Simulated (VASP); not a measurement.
# ZnS4 (P4/mmm) in VASP: single point with PBE

Aim: the single point of ZnS4 with PBE.

Everything below comes from runs of VASP 6.6.1. Logs are shortened: lines on timing, memory, paths and dates and some standing lists are left out, and cuts for length are marked.

## 1. The cell of the first run

The structure is tetragonal, space group P4/mmm (No. 123). Conventional cell: a = 5.116 Å, b = 5.116 Å, c = 3.697 Å, α = 90.00°, β = 90.00°, γ = 90.00°. Within 3.7 Å of Zn (site symmetry 4/mmm) lie 8 S at 2.70 Å and 2 Zn at 3.70 Å. S (site symmetry m2m) has 4 S at 2.34 to 2.78 Å and 2 Zn at 2.70 Å within 3.1 Å.

The cell was generated, and may not be a known phase.

## 2. Single point, PBE

Contents of INCAR:

```
PREC     = Accurate       # precision mode
ENCUT    = 500            # plane-wave cutoff, eV
EDIFF    = 1E-6           # SCF threshold, eV
ISMEAR   = 0              # smearing method
SIGMA    = 0.2            # smearing width, eV
LREAL    = F              # projectors in reciprocal space
LASPH    = T              # aspherical terms in the spheres
NELM     = 120            # most SCF steps
ALGO     = Normal         # electronic algorithm
ISIF     = 2              # what is computed and relaxed
LWAVE    = F              # write WAVECAR
LCHARG   = F              # write CHGCAR
GGA      = PE             # functional
NBANDS   = 26             # bands
GGA_COMPAT= F
```

Contents of KPOINTS:

```
regular mesh
0
Gamma
  3 3 4
```

Contents of POSCAR:

```
ZnS4
1.0
    5.1161433666      0.0000000000      0.0000000000
    0.0000000000      5.1161433666      0.0000000000
    0.0000000000      0.0000000000      3.6970887732
Zn S
1 4
Direct
    0.5000000000      0.5000000000      0.0000000000
    0.2283730392      0.2283730392      0.5000000000
    0.7716269608      0.7716269608      0.5000000000
    0.7716269608      0.2283730392      0.5000000000
    0.2283730392      0.7716269608      0.5000000000
```

Potentials or basis: VASP PAW PBE potentials, release 64 (Zn, S).

Run with:

```sh
> cat potpaw_PBE.64/Zn/POTCAR potpaw_PBE.64/S/POTCAR > POTCAR
> mpirun -np 1 vasp_std > vasp.out
```

OUTCAR:

```text
PREC = Accurate
   ENCUT = 500
   EDIFF = 1E-6
   ISMEAR = 0
   LREAL = F
   LASPH = T
   NELM = 120
   ISIF = 2
   GGA = PE

 ion  position               nearest neighbor table
   1  0.500  0.500  0.000-   2 2.70   3 2.70   4 2.70   5 2.70   2 2.70   3 2.70   4 2.70   5 2.70

   2  0.228  0.228  0.500-   4 2.34   5 2.34   1 2.70   1 2.70   4 2.78   5 2.78
   3  0.772  0.772  0.500-   4 2.34   5 2.34   1 2.70   1 2.70   4 2.78   5 2.78
   4  0.772  0.228  0.500-   2 2.34   3 2.34   1 2.70   1 2.70   3 2.78   2 2.78
   5  0.228  0.772  0.500-   2 2.34   3 2.34   1 2.70   1 2.70   3 2.78   2 2.78

  LATTYP: Found a simple tetragonal cell.
 ALAT       =     5.1161433666
 C/A-ratio  =     0.7226319726

  Lattice vectors:

 A1 = (   5.1161433666,   0.0000000000,   0.0000000000)
 A2 = (   0.0000000000,   5.1161433666,   0.0000000000)
 A3 = (   0.0000000000,   0.0000000000,   3.6970887732)

Analysis of symmetry for initial positions (statically):
=====================================================================
 Subroutine PRICEL returns:
 Original cell was already a primitive cell.

 Routine SETGRP: Setting up the symmetry group for a
 simple tetragonal supercell.

 Subroutine GETGRP returns: Found 16 space group operations
 (whereof 16 operations were pure point group operations)
 out of a pool of 16 trial point group operations.

The static configuration has the point symmetry D_4h.

Analysis of symmetry for dynamics (positions and initial velocities):
=====================================================================
 Subroutine PRICEL returns:
 Original cell was already a primitive cell.

 Routine SETGRP: Setting up the symmetry group for a
 simple tetragonal supercell.

 Subroutine GETGRP returns: Found 16 space group operations
 (whereof 16 operations were pure point group operations)
 out of a pool of 16 trial point group operations.

The dynamic configuration has the point symmetry D_4h.

 Subroutine INISYM returns: Found 16 space group operations
 (whereof 16 operations are pure point group operations),
 and found     1 'primitive' translations

----------------------------------------------------------------------------------------

                                     Primitive cell

  volume of cell :      96.7710

  direct lattice vectors                    reciprocal lattice vectors
     5.116143367  0.000000000  0.000000000     0.195459730  0.000000000  0.000000000
     0.000000000  5.116143367  0.000000000     0.000000000  0.195459730  0.000000000
     0.000000000  0.000000000  3.697088773     0.000000000  0.000000000  0.270483091

  length of vectors
     5.116143367  5.116143367  3.697088773     0.195459730  0.195459730  0.270483091

  position of ions in fractional coordinates (direct lattice)
     0.500000000  0.500000000  0.000000000
     0.228373039  0.228373039  0.500000000
     0.771626961  0.771626961  0.500000000
     0.771626961  0.228373039  0.500000000
     0.228373039  0.771626961  0.500000000

  ion indices of the primitive-cell ions
   primitive index   ion index
                 1           1
                 2           2
                 3           3
                 4           4
                 5           5

----------------------------------------------------------------------------------------

 KPOINTS: regular mesh

Automatic generation of k-mesh.
 Grid dimensions read from file:
 generate k-points for:    3    3    4

 Generating k-lattice:

  Cartesian coordinates                     Fractional coordinates (reciprocal lattice)
     0.065153243  0.000000000  0.000000000     0.333333333  0.000000000  0.000000000
     0.000000000  0.065153243  0.000000000     0.000000000  0.333333333  0.000000000
     0.000000000  0.000000000  0.067620773     0.000000000  0.000000000  0.250000000

  Length of vectors
     0.065153243  0.065153243  0.067620773

  Shift w.r.t. Gamma in fractional coordinates (k-lattice)
     0.000000000  0.000000000  0.000000000

 Subroutine IBZKPT returns following result:
 ===========================================

 Found      9 irreducible k-points:

 Following reciprocal coordinates:
            Coordinates               Weight
  0.000000  0.000000  0.000000      1.000000
  0.333333  0.000000  0.000000      4.000000
  0.333333  0.333333  0.000000      4.000000
  0.000000  0.000000  0.250000      2.000000
  0.333333  0.000000  0.250000      8.000000
  0.333333  0.333333  0.250000      8.000000
  0.000000  0.000000  0.500000      1.000000
  0.333333  0.000000  0.500000      4.000000
  0.333333  0.333333  0.500000      4.000000
   k-points           NKPTS =      9   k-points in BZ     NKDIM =      9   number of bands    NBANDS=     26
   number of dos      NEDOS =    301   number of ions     NIONS =      5
   total plane-waves  NPLWV =  44800
   dimension x,y,z NGX =    40 NGY =   40 NGZ =   28
   dimension x,y,z NGXF=    80 NGYF=   80 NGZF=   56
   ions per type =               1   4
   NGX,Y,Z   is equivalent  to a cutoff of  13.00, 13.00, 12.59 a.u.
   NGXF,Y,Z  is equivalent  to a cutoff of  26.00, 26.00, 25.18 a.u.
 SYSTEM =  unknown system
   PREC   = accura    normal or accurate (medium, high low for compatibility)
   ISTART =      0    job   : 0-new  1-cont  2-samecut
   ICHARG =      2    charge: 1-file 2-atom 10-const
   ISPIN  =      1    spin polarized calculation?
   LNONCOLLINEAR =      F non collinear calculations
   LSORBIT =      F    spin-orbit coupling
   LASPH  =      T    aspherical Exc in radial PAW
   ENCUT  =  500.0 eV  36.75 Ry    6.06 a.u.   9.33  9.33  6.74*2*pi/ulx,y,z
   NELM   =    120;   NELMIN=  2; NELMDL= -5     # of ELM steps
   EDIFF  = 0.1E-05   stopping-criterion for ELM
   LREAL  =      F    real-space projection
   EDIFFG = 0.1E-04   stopping-criterion for IOM
   NSW    =      0    number of steps for IOM
   IBRION =     -1    ionic relax: 0-MD 1-quasi-New 2-CG
   NFREE  =      0    steps in history (QN), initial steepest desc. (CG)
   ISIF   =      2    stress and relaxation
   ISYM   =      2    0-nonsym 1-usesym 2-fastsym
   POTIM  = 0.5000    time-step for ionic-motion
   TEBEG  =    0.0;   TEEND  =   0.0 temperature during run
   PSTRESS=    0.0 pullay stress
   NELECT =      36.0000    total number of electrons
   NUPDOWN=      -1.0000    fix difference up-down
   EMIN   =  10.00;   EMAX   =-10.00  energy-range for DOS
   EFERMI =   0.00;   METHOD = LEGACY
   ISMEAR =     0;   SIGMA  =   0.20  broadening in eV -4-tet -1-fermi 0-gaus
   EFERMI_NEDOS =   21; number of points for ismear=-14 and -15
   IALGO  =     38    algorithm
   IMIX   =      4    mixing-type and parameters
     AMIX     =   0.40;   BMIX     =  1.00
     AMIX_MAG =   1.60;   BMIX_MAG =  1.00
  volume/ion in A,a.u.               =      19.35       130.61
  Fermi-wavevector in a.u.,A,eV,Ry     =   1.177409  2.224980 18.861637  1.386291
  Thomas-Fermi vector in A             =   2.313756
   LORBIT       =      0    0 simple, 1 ext, 2 COOP (PROOUT), +10 PAW based schemes
   GGA     = PE    functional components
   LHFCALC =     F    Hartree Fock is set to
   AEXX    =    0.0000 exact exchange contribution
   IVDW    =     0    specifies the selected vdW correction
   LEPSILON=     F    determine dielectric tensor
   LRPA    =     F    only Hartree local field effects (RPA)
 non-spin polarized calculation
 Gauss-broadening in eV      SIGMA  =   0.20
  energy-cutoff  :      500.00
  volume of cell :       96.77
 maximum number of plane-waves:      2478
 NGX is ok and might be reduce to    40

 number of electron      35.9999994 magnetization

 Free energy of the ion-electron system (eV)
  ---------------------------------------------------
  ext. energy  EPLUGINS =         0.00000000
  ---------------------------------------------------
  free energy    TOTEN  =       -15.86458259 eV

  energy without entropy =      -15.81494150  energy(sigma->0) =      -15.83976204

 E-fermi :   4.6246     XC(G=0):  -9.8124

 val. band max:        4.5960191932   @ k =   0.3333   0.3333   0.2500
 cond. band min:       4.7261776281   @ k =   0.0000   0.0000   0.2500
 fundamental gap:      0.1301584349
 Fermi energy:         4.6246258845

 k-point     1 :       0.0000    0.0000    0.0000
  band No.  band energies     occupation
      1     -11.6186      2.00000
      2      -8.3748      2.00000
      3      -8.3748      2.00000
      4      -5.1173      2.00000
      5      -3.9532      2.00000
      6      -2.9567      2.00000
[... 18 lines left out ...]
     25      10.5421      0.00000
     26      10.5421      0.00000

 k-point     2 :       0.3333    0.0000    0.0000
  band No.  band energies     occupation
      1     -11.1820      2.00000
      2      -9.4693      2.00000
      3      -7.9793      2.00000
      4      -6.1363      2.00000
      5      -3.1914      2.00000
      6      -2.5612      2.00000
[... 18 lines left out ...]
     25      10.5459      0.00000
     26      10.9313      0.00000

 k-point     3 :       0.3333    0.3333    0.0000
  band No.  band energies     occupation
      1     -10.7664      2.00000
      2      -9.0984      2.00000
      3      -8.9294      2.00000
      4      -7.3173      2.00000
      5      -2.5927      2.00000
      6      -2.5532      2.00000
[... 18 lines left out ...]
     25      11.2758      0.00000
     26      11.7537      0.00000

 k-point     4 :       0.0000    0.0000    0.2500
  band No.  band energies     occupation
      1     -11.4581      2.00000
      2      -8.2670      2.00000
      3      -8.2670      2.00000
      4      -4.9319      2.00000
      5      -3.6118      2.00000
      6      -2.7579      2.00000
[... 18 lines left out ...]
     25      10.4382      0.00000
     26      10.8257      0.00000

 k-point     5 :       0.3333    0.0000    0.2500
  band No.  band energies     occupation
      1     -11.0391      2.00000
      2      -9.3038      2.00000
      3      -7.8617      2.00000
      4      -6.0331      2.00000
      5      -3.0234      2.00000
      6      -2.6543      2.00000
[... 18 lines left out ...]
     25      10.8086      0.00000
     26      11.3376      0.00000

 k-point     6 :       0.3333    0.3333    0.2500
  band No.  band energies     occupation
      1     -10.6343      2.00000
      2      -8.9224      2.00000
      3      -8.8107      2.00000
      4      -7.1520      2.00000
      5      -2.6301      2.00000
      6      -2.5622      2.00000
[... 18 lines left out ...]
     25      11.3035      0.00000
     26      11.9134      0.00000

 k-point     7 :       0.0000    0.0000    0.5000
  band No.  band energies     occupation
      1     -11.2836      2.00000
      2      -8.1536      2.00000
      3      -8.1536      2.00000
      4      -4.7141      2.00000
      5      -3.0547      2.00000
      6      -2.6357      2.00000
[... 18 lines left out ...]
     25       9.9483      0.00000
     26       9.9483      0.00000

 k-point     8 :       0.3333    0.0000    0.5000
  band No.  band energies     occupation
      1     -10.8863      2.00000
      2      -9.1208      2.00000
      3      -7.7370      2.00000
      4      -5.9245      2.00000
      5      -3.0100      2.00000
      6      -2.5047      2.00000
[... 18 lines left out ...]
     25       9.9782      0.00000
     26      11.6989      0.00000

 k-point     9 :       0.3333    0.3333    0.5000
  band No.  band energies     occupation
      1     -10.4937      2.00000
      2      -8.7292      2.00000
      3      -8.6848      2.00000
      4      -6.9647      2.00000
      5      -2.5588      2.00000
      6      -2.5425      2.00000
[... 18 lines left out ...]
     25      11.3747      0.00000
     26      11.5714      0.00000

------------------------ aborting loop because EDIFF is reached ----------------------------------------

  FORCE on cell =-STRESS in cart. coord.  units (eV):
  Direction    XX          YY          ZZ          XY          YZ          ZX
  --------------------------------------------------------------------------------------
  -------------------------------------------------------------------------------------
  Total       -0.1239636     -0.1239636     -0.3962473      0.0000000      0.0000000     -0.0000000
  in kB       -2.0523884     -2.0523884     -6.5604201      0.0000000      0.0000000     -0.0000000
  external PRESSURE =      -3.5550656 kB  Pullay stress =       0.0000000 kB

 VOLUME and BASIS-vectors are now :
 -----------------------------------------------------------------------------
  energy-cutoff  :      500.00
  volume of cell :       96.77
      direct lattice vectors                 reciprocal lattice vectors
     5.116143367  0.000000000  0.000000000     0.195459730  0.000000000  0.000000000
     0.000000000  5.116143367  0.000000000     0.000000000  0.195459730  0.000000000
     0.000000000  0.000000000  3.697088773     0.000000000  0.000000000  0.270483091

 POSITION                                       TOTAL-FORCE (eV/Angst)
 -----------------------------------------------------------------------------------
      2.55807      2.55807      0.00000         0.000000      0.000000      0.000000
      1.16839      1.16839      1.84854        -0.078741     -0.078741      0.000000
      3.94775      3.94775      1.84854         0.078741      0.078741      0.000000
      3.94775      1.16839      1.84854         0.078741     -0.078741      0.000000
      1.16839      3.94775      1.84854        -0.078741      0.078741     -0.000000
 -----------------------------------------------------------------------------------
    total drift:                               -0.000000     -0.000000      0.000000

  FREE ENERGIE OF THE ION-ELECTRON SYSTEM (eV)
  ---------------------------------------------------
  free  energy   TOTEN  =       -15.8645825863 eV

  energy  without entropy=      -15.8149414979  energy(sigma->0) =      -15.83976204
```

Run time: 28 s. Hardware: 1 thread of Intel Xeon (Emerald Rapids), shared host; peak memory 0.2 GiB.

Results:

```yaml
Free_energy: -15.8646 eV
Pressure: -0.4 GPa
Largest_force: 0.111 eV/Å
Band_gap_on_the_k_mesh: zero (bands 18 and 19 overlap by 1.08 eV)
```

Forces on the atoms (eV/Å):
```
Zn   0.000  0.000  0.000
S   -0.079 -0.079  0.000
S    0.079  0.079  0.000
S    0.079 -0.079  0.000
S   -0.079  0.079  0.000
```

Caveat: the k points lie up to 0.42 Å⁻¹ apart, too coarse for converged energies and pressures of a metal.

The gap in the log of VASP goes by the Fermi energy; the results here count the filled bands.